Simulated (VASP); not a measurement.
# Cu2O (Pn-3m) in VASP: single point with r2SCAN

Aim: the single point of Cu2O with r2SCAN.

All numbers are computed with VASP 6.6.1; they aren't measurements. Logs are shortened: lines on timing, memory, paths and dates and some standing lists are left out, and cuts for length are marked.

**The experiment to reproduce.**

“Importance of surface oxygen vacancies for ultrafast hot carrier relaxation and transport in Cu2O”, 2021, arxiv:2103.03167 quotes, for a bulk crystal of Cu2O: band gap 2.17 eV (direct).

The results are compared with them further down.

### Step 1. The cell of the first run

Symmetry: Pn-3m, No. 224, cubic system. The conventional cell has a = 4.246 Å, b = 4.246 Å, c = 4.246 Å, α = 90.00°, β = 90.00°, γ = 90.00°. Cu (site symmetry -3m) has 2 O at 1.84 Å within 2.4 Å. Within 2.4 Å of O (site symmetry -43m) lie 4 Cu at 1.84 Å.

### Step 2. Single point, r2SCAN

Input file POSCAR:

```
Cu2O
1.0
    4.2456863427      0.0000000000      0.0000000000
    0.0000000000      4.2456863427      0.0000000000
    0.0000000000      0.0000000000      4.2456863427
Cu O
4 2
Direct
    0.2500000000      0.2500000000      0.2500000000
    0.2500000000      0.7500000000      0.7500000000
    0.7500000000      0.7500000000      0.2500000000
    0.7500000000      0.2500000000      0.7500000000
    0.0000000000      0.0000000000      0.0000000000
    0.5000000000      0.5000000000      0.5000000000
```

Input file INCAR.step1:

```
  PREC = Accurate
  ENCUT = 660
  ISMEAR = 0
  SIGMA = 0.05
  LREAL = F
  LASPH = T
  NELM = 120
  ISYM = 0
  NBANDS = 37
  GGA = PE
  ALGO = Normal
  EDIFF = 1E-5
  LWAVE = T
  LCHARG = F
  GGA_COMPAT = F
  KPAR = 4
```

Input file INCAR.step2:

```
  PREC = Accurate
  ENCUT = 660
  EDIFF = 1E-6
  ISMEAR = 0
  SIGMA = 0.05
  LREAL = F
  LASPH = T
  NELM = 120
  ALGO = Normal
  ISIF = 2
  LWAVE = F
  LCHARG = F
  METAGGA = R2SCAN
  LMIXTAU = T
  ISYM = 0
  NBANDS = 37
  ISTART = 1
  GGA_COMPAT = F
  KPAR = 4
```

Input file KPOINTS:

```
regular mesh
0
Gamma
  8 8 8
```

Potentials or basis: VASP PAW PBE potentials, release 64 (Cu, O).

Command:

```bash
cat potpaw_PBE.64/Cu/POTCAR potpaw_PBE.64/O/POTCAR > POTCAR
cp INCAR.step1 INCAR
mpirun -np 4 vasp_std > vasp.out
cp INCAR.step2 INCAR
mpirun -np 4 vasp_std > vasp.out
```

OUTCAR:

```text
PREC = Accurate
   ENCUT = 660
   EDIFF = 1E-6
   ISMEAR = 0
   LREAL = F
   LASPH = T
   NELM = 120
   ISIF = 2
   METAGGA = R2SCAN
   ISYM = 0
   ISTART = 1

 ion  position               nearest neighbor table
   1  0.250  0.250  0.250-   5 1.84   6 1.84
   2  0.250  0.750  0.750-   5 1.84   6 1.84
   3  0.750  0.750  0.250-   5 1.84   6 1.84
   4  0.750  0.250  0.750-   5 1.84   6 1.84
   5  0.000  0.000  0.000-   1 1.84   2 1.84   3 1.84   4 1.84
   6  0.500  0.500  0.500-   1 1.84   2 1.84   3 1.84   4 1.84

IMPORTANT INFORMATION: All symmetrisations will be switched off!
NOSYMM: (Re-)initialisation of all symmetry stuff for point group C_1.

----------------------------------------------------------------------------------------

                                     Primitive cell

  volume of cell :      76.5321

  direct lattice vectors                    reciprocal lattice vectors
     4.245686343  0.000000000  0.000000000     0.235533179  0.000000000  0.000000000
     0.000000000  4.245686343  0.000000000     0.000000000  0.235533179  0.000000000
     0.000000000  0.000000000  4.245686343     0.000000000  0.000000000  0.235533179

  length of vectors
     4.245686343  4.245686343  4.245686343     0.235533179  0.235533179  0.235533179

  position of ions in fractional coordinates (direct lattice)
     0.250000000  0.250000000  0.250000000
     0.250000000  0.750000000  0.750000000
     0.750000000  0.750000000  0.250000000
     0.750000000  0.250000000  0.750000000
     0.000000000  0.000000000  0.000000000
     0.500000000  0.500000000  0.500000000

  ion indices of the primitive-cell ions
   primitive index   ion index
                 1           1
                 2           2
                 3           3
                 4           4
                 5           5
                 6           6

----------------------------------------------------------------------------------------

 KPOINTS: regular mesh

Automatic generation of k-mesh.
 Grid dimensions read from file:
 generate k-points for:    8    8    8

 Generating k-lattice:

  Cartesian coordinates                     Fractional coordinates (reciprocal lattice)
     0.029441647  0.000000000  0.000000000     0.125000000  0.000000000  0.000000000
     0.000000000  0.029441647  0.000000000     0.000000000  0.125000000  0.000000000
     0.000000000  0.000000000  0.029441647     0.000000000  0.000000000  0.125000000

  Length of vectors
     0.029441647  0.029441647  0.029441647

  Shift w.r.t. Gamma in fractional coordinates (k-lattice)
     0.000000000  0.000000000  0.000000000

 Subroutine IBZKPT returns following result:
 ===========================================

 Found    260 irreducible k-points:

 Following reciprocal coordinates:
            Coordinates               Weight
  0.000000  0.000000  0.000000      1.000000
  0.125000  0.000000  0.000000      2.000000
  0.000000  0.125000  0.000000      2.000000
  0.000000  0.000000  0.125000      2.000000
  0.250000  0.000000  0.000000      2.000000
  0.000000  0.250000  0.000000      2.000000
[... 16 lines left out ...]
 -0.125000  0.250000  0.000000      2.000000
 -0.250000  0.000000  0.125000      2.000000
 [... further k-points ...]
   k-points           NKPTS =    260   k-points in BZ     NKDIM =    260   number of bands    NBANDS=     37
   number of dos      NEDOS =    301   number of ions     NIONS =      6
   total plane-waves  NPLWV =  46656
   dimension x,y,z NGX =    36 NGY =   36 NGZ =   36
   dimension x,y,z NGXF=    72 NGYF=   72 NGZF=   72
   ions per type =               4   2
   NGX,Y,Z   is equivalent  to a cutoff of  14.10, 14.10, 14.10 a.u.
   NGXF,Y,Z  is equivalent  to a cutoff of  28.19, 28.19, 28.19 a.u.
 SYSTEM =  unknown system
   PREC   = accura    normal or accurate (medium, high low for compatibility)
   ISTART =      1    job   : 0-new  1-cont  2-samecut
   ICHARG =      0    charge: 1-file 2-atom 10-const
   ISPIN  =      1    spin polarized calculation?
   LNONCOLLINEAR =      F non collinear calculations
   LSORBIT =      F    spin-orbit coupling
   LASPH  =      T    aspherical Exc in radial PAW
   ENCUT  =  660.0 eV  48.51 Ry    6.96 a.u.   8.89  8.89  8.89*2*pi/ulx,y,z
   NELM   =    120;   NELMIN=  2; NELMDL=  0     # of ELM steps
   EDIFF  = 0.1E-05   stopping-criterion for ELM
   LREAL  =      F    real-space projection
   EDIFFG = 0.1E-04   stopping-criterion for IOM
   NSW    =      0    number of steps for IOM
   IBRION =     -1    ionic relax: 0-MD 1-quasi-New 2-CG
   NFREE  =      0    steps in history (QN), initial steepest desc. (CG)
   ISIF   =      2    stress and relaxation
   ISYM   =      0    0-nonsym 1-usesym 2-fastsym
   POTIM  = 0.5000    time-step for ionic-motion
   TEBEG  =    0.0;   TEEND  =   0.0 temperature during run
   PSTRESS=    0.0 pullay stress
   NELECT =      56.0000    total number of electrons
   NUPDOWN=      -1.0000    fix difference up-down
   EMIN   =  10.00;   EMAX   =-10.00  energy-range for DOS
   EFERMI =   0.00;   METHOD = LEGACY
   ISMEAR =     0;   SIGMA  =   0.05  broadening in eV -4-tet -1-fermi 0-gaus
   EFERMI_NEDOS =   21; number of points for ismear=-14 and -15
   IALGO  =     38    algorithm
   IMIX   =      4    mixing-type and parameters
     AMIX     =   0.40;   BMIX     =  1.00
     AMIX_MAG =   1.60;   BMIX_MAG =  1.00
  volume/ion in A,a.u.               =      12.76        86.08
  Fermi-wavevector in a.u.,A,eV,Ry     =   1.475218  2.787758 29.609934  2.176269
  Thomas-Fermi vector in A             =   2.589894
   LORBIT       =      0    0 simple, 1 ext, 2 COOP (PROOUT), +10 PAW based schemes
   METAGGA = R2SCAN    functional components
   LHFCALC =     F    Hartree Fock is set to
   AEXX    =    0.0000 exact exchange contribution
   IVDW    =     0    specifies the selected vdW correction
   LEPSILON=     F    determine dielectric tensor
   LRPA    =     F    only Hartree local field effects (RPA)
 non-spin polarized calculation
 Gauss-broadening in eV      SIGMA  =   0.05
  energy-cutoff  :      660.00
  volume of cell :       76.53
 maximum number of plane-waves:      3016
   NGX = 17   NGY = 17   NGZ = 17

 number of electron      55.9999991 magnetization

 Free energy of the ion-electron system (eV)
  ---------------------------------------------------
  ext. energy  EPLUGINS =         0.00000000
  ---------------------------------------------------
  free energy    TOTEN  =       -58.22086191 eV

  energy without entropy =      -58.22086191  energy(sigma->0) =      -58.22086191

 E-fermi :   4.9121     XC(G=0): -11.6954

 val. band max:        4.7072704493   @ k =   0.0000   0.0000   0.0000
 cond. band min:       5.4965441584   @ k =   0.0000   0.0000   0.0000
 fundamental gap:      0.7892737091
 Fermi energy:         4.9121443308

 k-point     1 :       0.0000    0.0000    0.0000
  band No.  band energies     occupation
      1     -16.6792      2.00000
      2     -15.9550      2.00000
      3      -2.8366      2.00000
      4      -2.8366      2.00000
      5      -2.8366      2.00000
      6      -0.3688      2.00000
[... 29 lines left out ...]
     36      14.4875      0.00000
     37      14.4875      0.00000

 k-point     2 :       0.1250    0.0000    0.0000
  band No.  band energies     occupation
      1     -16.6513      2.00000
      2     -15.9820      2.00000
      3      -2.7960      2.00000
      4      -2.7769      2.00000
      5      -2.7769      2.00000
      6      -0.7485      2.00000
[... 29 lines left out ...]
     36      14.1150      0.00000
     37      14.1150      0.00000

 k-point     3 :       0.0000    0.1250    0.0000
  band No.  band energies     occupation
      1     -16.6513      2.00000
      2     -15.9820      2.00000
      3      -2.7960      2.00000
      4      -2.7769      2.00000
      5      -2.7769      2.00000
      6      -0.7485      2.00000
[... 29 lines left out ...]
     36      14.1150      0.00000
     37      14.1150      0.00000

 k-point     4 :       0.0000    0.0000    0.1250
  band No.  band energies     occupation
      1     -16.6513      2.00000
      2     -15.9820      2.00000
      3      -2.7960      2.00000
      4      -2.7769      2.00000
      5      -2.7769      2.00000
      6      -0.7485      2.00000
[... 29 lines left out ...]
     36      14.1150      0.00000
     37      14.1150      0.00000
[... 683 lines left out ...]
      1     -16.5508      2.00000
      2     -16.0768      2.00000
      3      -2.8045      2.00000
      4      -2.5691      2.00000
      5      -2.3993      2.00000
      6      -1.4907      2.00000
[... 29 lines left out ...]
     36      13.7477      0.00000
     37      13.9737      0.00000

 k-point    23 :      -0.1250    0.2500    0.0000
  band No.  band energies     occupation
      1     -16.5508      2.00000
      2     -16.0768      2.00000
      3      -2.8045      2.00000
      4      -2.5691      2.00000
      5      -2.3993      2.00000
      6      -1.4907      2.00000
[... 29 lines left out ...]
     36      13.7477      0.00000
     37      13.9737      0.00000

 k-point    24 :      -0.2500    0.0000    0.1250
  band No.  band energies     occupation
      1     -16.5508      2.00000
      2     -16.0768      2.00000
      3      -2.8045      2.00000
      4      -2.5691      2.00000
      5      -2.3993      2.00000
      6      -1.4907      2.00000
[... 29 lines left out ...]
     36      13.7477      0.00000
     37      13.9737      0.00000

 [... further k-points ...]
[... 5 lines left out ...]
  --------------------------------------------------------------------------------------
  -------------------------------------------------------------------------------------
  Total        0.3952267      0.3952669      0.3952550     -0.0001917      0.0008187      0.0001279
  in kB        8.2739546      8.2747959      8.2745477     -0.0040132      0.0171401      0.0026769
  external PRESSURE =       8.2744327 kB  Pullay stress =       0.0000000 kB

 VOLUME and BASIS-vectors are now :
 -----------------------------------------------------------------------------
  energy-cutoff  :      660.00
  volume of cell :       76.53
      direct lattice vectors                 reciprocal lattice vectors
     4.245686343  0.000000000  0.000000000     0.235533179  0.000000000  0.000000000
     0.000000000  4.245686343  0.000000000     0.000000000  0.235533179  0.000000000
     0.000000000  0.000000000  4.245686343     0.000000000  0.000000000  0.235533179

 POSITION                                       TOTAL-FORCE (eV/Angst)
 -----------------------------------------------------------------------------------
      1.06142      1.06142      1.06142        -0.000011     -0.000008     -0.000007
      1.06142      3.18426      3.18426        -0.000011      0.000007      0.000007
      3.18426      3.18426      1.06142        -0.000012     -0.000008      0.000008
      3.18426      1.06142      3.18426        -0.000012      0.000009     -0.000007
      0.00000      0.00000      0.00000         0.000139      0.000058     -0.000027
      2.12284      2.12284      2.12284        -0.000093     -0.000057      0.000027
 -----------------------------------------------------------------------------------
    total drift:                               -0.000000     -0.000000      0.000001

  FREE ENERGIE OF THE ION-ELECTRON SYSTEM (eV)
  ---------------------------------------------------
  free  energy   TOTEN  =       -58.2208619137 eV

  energy  without entropy=      -58.2208619137  energy(sigma->0) =      -58.22086191
```

Run time: 27 min. Hardware: 4 MPI ranks of Oxide Virtual Turin-like, shared host; peak memory 0.79 GiB.

What came out:

| Item | Value |
| --- | --- |
| Free energy | -58.2209 eV |
| Pressure | 0.8 GPa |
| Band gap on the k mesh | 0.79 eV |

Caveat: semilocal functionals underestimate gaps, and a narrow one can read as zero; the PAW data sets were made with another functional, which shifts forces and pressure a little.

### Step 3. How close it comes

Step 2. Measured gap of Cu2O: 2.17 eV (direct; quoted in “Importance of surface oxygen vacancies for ultrafast hot carrier relaxation and transport in Cu2O”, 2021, arxiv:2103.03167). This calculation gives 0.79 eV (-1.38 eV). So large a miss can be the level of theory's own, or it may mean another phase, state or a wrong row. The value is that of r2SCAN on a finite k mesh, which can miss the band edges, without temperature or zero-point motion.
